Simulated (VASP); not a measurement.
Crystal: C.

```
CELL_PARAMETERS angstrom
2.49066 0.00000 0.00000
-1.24533 2.15697 0.00000
0.00000 0.00000 12.55086
ATOMIC_POSITIONS crystal
C 0.00000 0.00000 0.25000
C 0.00000 0.00000 0.75000
C 0.33333 0.66667 0.25000
C 0.66667 0.33333 0.75000
```

```yaml
Program: VASP 6.6.1
Task: relaxation of shape and atoms at fixed volume
Functional: PBE
Potentials_or_basis: VASP PAW PBE potentials, release 64 (C)
Cutoff: 600 eV
k_mesh: 24 × 24 × 4
Occupations: gaussian, width 0.1 eV
Spin: no spin polarisation
```

At the start: pressure -4.1 GPa; volume 16.86 Å³/atom.

**Question.** Where does the relaxation end?

**Answer.** Over 3 steps the energy falls by 5.9 meV/atom; space group P6_3/mmc (No. 194, to 0.1 Å) before and after.

Step by step:
```
step  energy change (eV)  largest force (eV/Å)  pressure (GPa)  volume (Å³)
   1              0.0000                0.0000           -4.13        67.43
   2             -0.0234                0.0000            0.08        67.43
   3             -0.0235                0.0000           -0.18        67.43
```

Final structure:
```
C
1.0
     2.46749    0.00000    0.00000
    -1.23375    2.13691    0.00000
     0.00000    0.00000   12.78763
C
4
Direct
  0.00000 0.00000 0.25000
  0.00000 0.00000 0.75000
  0.33333 0.66667 0.25000
  0.66667 0.33333 0.75000
```

Caveat: the relaxation moved the vacuum too, so the length across it says nothing of the material; this functional lacks dispersion, which binds layers or chains, so the pressure and a relaxed spacing across them are unreliable.

Time and hardware: the PBE cell relaxation behind this (4 atoms in its input) took 4.3 min (wall time) on one MPI rank of virtual AMD Turin. Command: `mpirun -np 1 vasp_std > vasp.out`. The host was shared, so the time is rough.
